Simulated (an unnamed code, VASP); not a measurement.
# One calculation of SiSn5, two programs

```xyz
6
Lattice="0.0000 4.3312 4.3312 4.3312 0.0000 4.3312 4.3312 4.3312 0.0000" Properties=species:S:1:pos:R:3 pbc="T T T"
Si    0.0000    0.0000    0.0000
Sn    2.1656    2.1656    2.1656
Sn    5.4107    3.2518    3.2518
Sn    5.4107    5.4107    5.4107
Sn    3.2518    3.2518    5.4107
Sn    3.2518    5.4107    3.2518
```

Change from the starting cell: species swapped into the Be5Pd type (F-43m, No. 216).

Alike in both runs: task single point; functional PBE; k mesh 4 × 4 × 4; occupations gaussian, width 0.1 eV; no spin polarisation.

```csv
,VASP,unnamed code
version,VASP 6.6.1,unnamed code
potentials or method,"VASP PAW PBE potentials, release 64 (Si, Sn_d)","scalar-relativistic, plane waves, PAW"
plane-wave cutoff (eV),520,420
valence electrons in the cell,74,74
```

|  | VASP | unnamed code | unnamed code less VASP |
| --- | --- | --- | --- |
| gap on the k mesh at the Fermi level (eV) | none | none | - |
| pressure (GPa) | 1.7 | 1.7 | +0.05 |
| rms of the force components (eV/Å) | 0.084 | 0.083 | -0.0003 |

Atom by atom the forces differ by 0.000 eV/Å (rms over components). A gap of «none» marks a metal or a gap that the smearing closes.

How long it took:

|  | VASP | unnamed code |
| --- | --- | --- |
| wall time | not given | 3.6 s |
| run on | 1 core | 1 thread |
| processor | Intel Xeon 6975P-C (Granite Rapids) | Arm Neoverse V2 |
| launch command | `mpirun -np 1 vasp_std > vasp.out` | `dft run input.yaml --threads 1 --pin off --max-ram 2560MiB --backend cpu --events-out ev --progress --plain --runs-dir out` |

Each run was timed once on a host shared with other jobs, which can slow it. A run may also have computed things that aren't shown. The unnamed code was a development build.
